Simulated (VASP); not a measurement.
Here is a VASP 6.6.1 calculation.

Contents of INCAR:

```
  ALGO = Normal
  DIPOL = 0.5 0.5 0.408
  EDIFF = 1E-6
  ENCUT = 1000
  GGA = PE
  GGA_COMPAT = F
  IDIPOL = 3
  ISIF = 2
  ISMEAR = 0
  IVDW = 12
  LASPH = T
  LCHARG = F
  LDIPOL = T
  LREAL = F
  LWAVE = F
  NBANDS = 50
  NELM = 120
  NELMDL = -8
  PREC = Accurate
  SIGMA = 0.05
```

Contents of KPOINTS:

```
k-points
0
Gamma
  7 7 1
```

The input POSCAR:

```
SnO
1.0
    3.8201527101      0.0002954416      0.0000000000
   -0.0003145269      3.8201527086      0.0000000000
    0.0000000000      0.0000000000     22.2260751773
Sn O
4 4
Direct
    0.9999452874      0.9999452874      0.2024648960
    0.4999452874      0.4999452874      0.3087831537
    0.4999452874      0.4999452874      0.5067488299
    0.9999452874      0.9999452874      0.6130670876
    0.9999461031      0.4999461031      0.2556240249
    0.4999461031      0.9999461031      0.2556240249
    0.4999444717      0.9999444717      0.5599079587
    0.9999444717      0.4999444717      0.5599079587
```

Potentials or basis: VASP PAW PBE potentials, release 64 (Sn_d, O_h).

Launch:

```sh
$ cat potpaw_PBE.64/Sn_d/POTCAR potpaw_PBE.64/O_h/POTCAR > POTCAR
$ mpirun -np 1 vasp_std > vasp.out
```

(1) Estimate the dispersion energy per atom.

(2) Estimate the largest force.

(3) What does it give for the band gap on the k mesh?

Results:

(1) -0.153 eV.

(2) 0.079 eV/Å.

(3) 2.55 eV (least direct gap 2.59 eV).

Caveat: spin-orbit coupling is left out, which moves the levels of the heavy elements.

The PBE+D3(BJ) single point behind this (8 atoms in its input) needed 10 min of wall time on one MPI rank of Intel Xeon 6975P-C (Granite Rapids). The host was shared, so the time is rough.
